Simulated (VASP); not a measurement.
# K2S (Fm-3m) in VASP: a series of runs, part 2 of 3

VASP 6.6.1. The steps go on from the part before.

## 3. Single point, PBE

This run uses another cell than the first one, of 33.96 Å³/atom, 1.020 times its volume.

INCAR

```
  PREC = Accurate
  ENCUT = 500
  EDIFF = 1E-6
  ISMEAR = -1
  SIGMA = 0.05
  LREAL = False
  LASPH = True
  NELM = 120
  ALGO = Normal
  ISIF = 2
  LWAVE = False
  LCHARG = False
  GGA = PE
  NBANDS = 19
  GGA_COMPAT = False
```

KPOINTS

```
regular mesh
0
Gamma
  6 6 6
```

POSCAR

```
K2S
1.0
    0.0000000000      3.7069394613      3.7069394613
    3.7069394613      0.0000000000      3.7069394613
    3.7069394613      3.7069394613      0.0000000000
K S
2 1
Direct
    0.2500000000      0.2500000000      0.2500000000
    0.7500000000      0.7500000000      0.7500000000
    0.0000000000      0.0000000000      0.0000000000
```

Potentials or basis: VASP PAW PBE potentials, release 64 (K_sv, S).

Command:

```
$ cat potpaw_PBE.64/K_sv/POTCAR potpaw_PBE.64/S/POTCAR > POTCAR
$ mpirun -np 1 vasp_std > vasp.out
```

OUTCAR:

```text
PREC = Accurate
   ENCUT = 500
   EDIFF = 1E-6
   ISMEAR = -1
   LREAL = False
   LASPH = True
   NELM = 120
   ISIF = 2
   GGA = PE

 ion  position               nearest neighbor table
   1  0.250  0.250  0.250-   3 3.21   3 3.21   3 3.21   3 3.21   2 3.71   2 3.71   2 3.71   2 3.71
                             2 3.71   2 3.71
   2  0.750  0.750  0.750-   3 3.21   3 3.21   3 3.21   3 3.21   1 3.71   1 3.71   1 3.71   1 3.71
                             1 3.71   1 3.71
   3  0.000  0.000  0.000-   1 3.21   2 3.21   2 3.21   2 3.21   2 3.21   1 3.21   1 3.21   1 3.21

  LATTYP: Found a face centered cubic cell.
 ALAT       =     7.4138789226

  Lattice vectors:

 A1 = (   0.0000000000,   3.7069394613,   3.7069394613)
 A2 = (   3.7069394613,   0.0000000000,   3.7069394613)
 A3 = (   3.7069394613,   3.7069394613,   0.0000000000)

Analysis of symmetry for initial positions (statically):
=====================================================================
 Subroutine PRICEL returns:
 Original cell was already a primitive cell.

 Routine SETGRP: Setting up the symmetry group for a
 face centered cubic supercell.

 Subroutine GETGRP returns: Found 48 space group operations
 (whereof 48 operations were pure point group operations)
 out of a pool of 48 trial point group operations.

The static configuration has the point symmetry O_h .

Analysis of symmetry for dynamics (positions and initial velocities):
=====================================================================
 Subroutine PRICEL returns:
 Original cell was already a primitive cell.

 Routine SETGRP: Setting up the symmetry group for a
 face centered cubic supercell.

 Subroutine GETGRP returns: Found 48 space group operations
 (whereof 48 operations were pure point group operations)
 out of a pool of 48 trial point group operations.

The dynamic configuration has the point symmetry O_h .

 Subroutine INISYM returns: Found 48 space group operations
 (whereof 48 operations are pure point group operations),
 and found     1 'primitive' translations

----------------------------------------------------------------------------------------

                                     Primitive cell

  volume of cell :     101.8771

  direct lattice vectors                    reciprocal lattice vectors
     0.000000000  3.706939461  3.706939461    -0.134882160  0.134882160  0.134882160
     3.706939461  0.000000000  3.706939461     0.134882160 -0.134882160  0.134882160
     3.706939461  3.706939461  0.000000000     0.134882160  0.134882160 -0.134882160

  length of vectors
     5.242404061  5.242404061  5.242404061     0.233622753  0.233622753  0.233622753

  position of ions in fractional coordinates (direct lattice)
     0.250000000  0.250000000  0.250000000
     0.750000000  0.750000000  0.750000000
     0.000000000  0.000000000  0.000000000

  ion indices of the primitive-cell ions
   primitive index   ion index
                 1           1
                 2           2
                 3           3

----------------------------------------------------------------------------------------

 KPOINTS: regular mesh

Automatic generation of k-mesh.
 Grid dimensions read from file:
 generate k-points for:    6    6    6

 Generating k-lattice:

  Cartesian coordinates                     Fractional coordinates (reciprocal lattice)
    -0.022480360  0.022480360  0.022480360     0.166666667  0.000000000  0.000000000
     0.022480360 -0.022480360  0.022480360     0.000000000  0.166666667  0.000000000
     0.022480360  0.022480360 -0.022480360     0.000000000  0.000000000  0.166666667

  Length of vectors
     0.038937126  0.038937126  0.038937126

  Shift w.r.t. Gamma in fractional coordinates (k-lattice)
     0.000000000  0.000000000  0.000000000

 Subroutine IBZKPT returns following result:
 ===========================================

 Found     16 irreducible k-points:

 Following reciprocal coordinates:
            Coordinates               Weight
  0.000000  0.000000  0.000000      1.000000
  0.166667  0.000000  0.000000      8.000000
  0.333333  0.000000  0.000000      8.000000
  0.500000  0.000000  0.000000      4.000000
  0.166667  0.166667  0.000000      6.000000
  0.333333  0.166667  0.000000     24.000000
[... 8 lines left out ...]
 -0.333333  0.333333  0.166667     24.000000
 -0.333333  0.500000  0.166667     12.000000
   k-points           NKPTS =     16   k-points in BZ     NKDIM =     16   number of bands    NBANDS=     19
   number of dos      NEDOS =    301   number of ions     NIONS =      3
   total plane-waves  NPLWV =  64000
   dimension x,y,z NGX =    40 NGY =   40 NGZ =   40
   dimension x,y,z NGXF=    80 NGYF=   80 NGZF=   80
   ions per type =               2   1
   NGX,Y,Z   is equivalent  to a cutoff of  12.68, 12.68, 12.68 a.u.
   NGXF,Y,Z  is equivalent  to a cutoff of  25.37, 25.37, 25.37 a.u.
 SYSTEM =  unknown system
   PREC   = accura    normal or accurate (medium, high low for compatibility)
   ISTART =      0    job   : 0-new  1-cont  2-samecut
   ICHARG =      2    charge: 1-file 2-atom 10-const
   ISPIN  =      1    spin polarized calculation?
   LNONCOLLINEAR =      F non collinear calculations
   LSORBIT =      F    spin-orbit coupling
   LASPH  =      T    aspherical Exc in radial PAW
   ENCUT  =  500.0 eV  36.75 Ry    6.06 a.u.   9.56  9.56  9.56*2*pi/ulx,y,z
   NELM   =    120;   NELMIN=  2; NELMDL= -5     # of ELM steps
   EDIFF  = 0.1E-05   stopping-criterion for ELM
   LREAL  =      F    real-space projection
   EDIFFG = 0.1E-04   stopping-criterion for IOM
   NSW    =      0    number of steps for IOM
   IBRION =     -1    ionic relax: 0-MD 1-quasi-New 2-CG
   NFREE  =      0    steps in history (QN), initial steepest desc. (CG)
   ISIF   =      2    stress and relaxation
   ISYM   =      2    0-nonsym 1-usesym 2-fastsym
   POTIM  = 0.5000    time-step for ionic-motion
   TEBEG  =    0.0;   TEEND  =   0.0 temperature during run
   PSTRESS=    0.0 pullay stress
   NELECT =      24.0000    total number of electrons
   NUPDOWN=      -1.0000    fix difference up-down
   EMIN   =  10.00;   EMAX   =-10.00  energy-range for DOS
   EFERMI =   0.00;   METHOD = LEGACY
   ISMEAR =    -1;   SIGMA  =   0.05  broadening in eV -4-tet -1-fermi 0-gaus
   EFERMI_NEDOS =   21; number of points for ismear=-14 and -15
   IALGO  =     38    algorithm
   IMIX   =      4    mixing-type and parameters
     AMIX     =   0.40;   BMIX     =  1.00
     AMIX_MAG =   1.60;   BMIX_MAG =  1.00
  volume/ion in A,a.u.               =      33.96       229.17
  Fermi-wavevector in a.u.,A,eV,Ry     =   1.011082  1.910668 13.909059  1.022287
  Thomas-Fermi vector in A             =   2.144110
   LORBIT       =      0    0 simple, 1 ext, 2 COOP (PROOUT), +10 PAW based schemes
   GGA     = PE    functional components
   LHFCALC =     F    Hartree Fock is set to
   AEXX    =    0.0000 exact exchange contribution
   IVDW    =     0    specifies the selected vdW correction
   LEPSILON=     F    determine dielectric tensor
   LRPA    =     F    only Hartree local field effects (RPA)
 non-spin polarized calculation
  energy-cutoff  :      500.00
  volume of cell :      101.88
 maximum number of plane-waves:      2637
 NGX is ok and might be reduce to    40
   NGX = 19   NGY = 19   NGZ = 19

 number of electron      23.9999997 magnetization

 Free energy of the ion-electron system (eV)
  ---------------------------------------------------
  ext. energy  EPLUGINS =         0.00000000
  ---------------------------------------------------
  free energy    TOTEN  =        -9.41764085 eV

  energy without entropy =       -9.41764085  energy(sigma->0) =       -9.41764085

 E-fermi :   0.8065     XC(G=0):  -7.3240

 val. band max:       -0.3593457423   @ k =   0.5000   0.5000   0.0000
 cond. band min:       2.0110576506   @ k =   0.0000   0.0000   0.0000
 fundamental gap:      2.3704033929
 Fermi energy:         0.8065207647

 k-point     1 :       0.0000    0.0000    0.0000
  band No.  band energies     occupation
      1     -29.5863      2.00000
      2     -29.5053      2.00000
      3     -13.1791      2.00000
      4     -13.1791      2.00000
      5     -13.1791      2.00000
      6     -12.9440      2.00000
[... 11 lines left out ...]
     18       7.1003      0.00000
     19       8.0279      0.00000
[... 313 lines left out ...]
      3     -13.3610      2.00000
      4     -13.2583      2.00000
      5     -13.1591      2.00000
      6     -12.9933      2.00000
[... 11 lines left out ...]
     18       7.1599      0.00000
     19       7.4371      0.00000

------------------------ aborting loop because EDIFF is reached ----------------------------------------

  FORCE on cell =-STRESS in cart. coord.  units (eV):
  Direction    XX          YY          ZZ          XY          YZ          ZX
  --------------------------------------------------------------------------------------
  -------------------------------------------------------------------------------------
  Total        0.2575256      0.2575256      0.2575256      0.0000000      0.0000000     -0.0000000
  in kB        4.0499950      4.0499950      4.0499950      0.0000000      0.0000000     -0.0000000
  external PRESSURE =       4.0499950 kB  Pullay stress =       0.0000000 kB

 VOLUME and BASIS-vectors are now :
 -----------------------------------------------------------------------------
  energy-cutoff  :      500.00
  volume of cell :      101.88
      direct lattice vectors                 reciprocal lattice vectors
     0.000000000  3.706939461  3.706939461    -0.134882160  0.134882160  0.134882160
     3.706939461  0.000000000  3.706939461     0.134882160 -0.134882160  0.134882160
     3.706939461  3.706939461  0.000000000     0.134882160  0.134882160 -0.134882160

 POSITION                                       TOTAL-FORCE (eV/Angst)
 -----------------------------------------------------------------------------------
      1.85347      1.85347      1.85347         0.000000      0.000000      0.000000
      5.56041      5.56041      5.56041        -0.000000     -0.000000     -0.000000
      0.00000      0.00000      0.00000         0.000000      0.000000      0.000000
 -----------------------------------------------------------------------------------
    total drift:                               -0.000000     -0.000000      0.000000

  FREE ENERGIE OF THE ION-ELECTRON SYSTEM (eV)
  ---------------------------------------------------
  free  energy   TOTEN  =        -9.4176408510 eV

  energy  without entropy=       -9.4176408509  energy(sigma->0) =       -9.41764085
```

Wall time 17 s (1 thread of Intel Xeon 6975P-C (Granite Rapids), shared host); peak memory 0.23 GiB.

What came out:

```yaml
Free_energy: -9.4176 eV
Pressure: 0.4 GPa
Band_gap_on_the_k_mesh: 2.37 eV, indirect (least direct gap 2.56 eV)
```

[end of part 2 of 3]
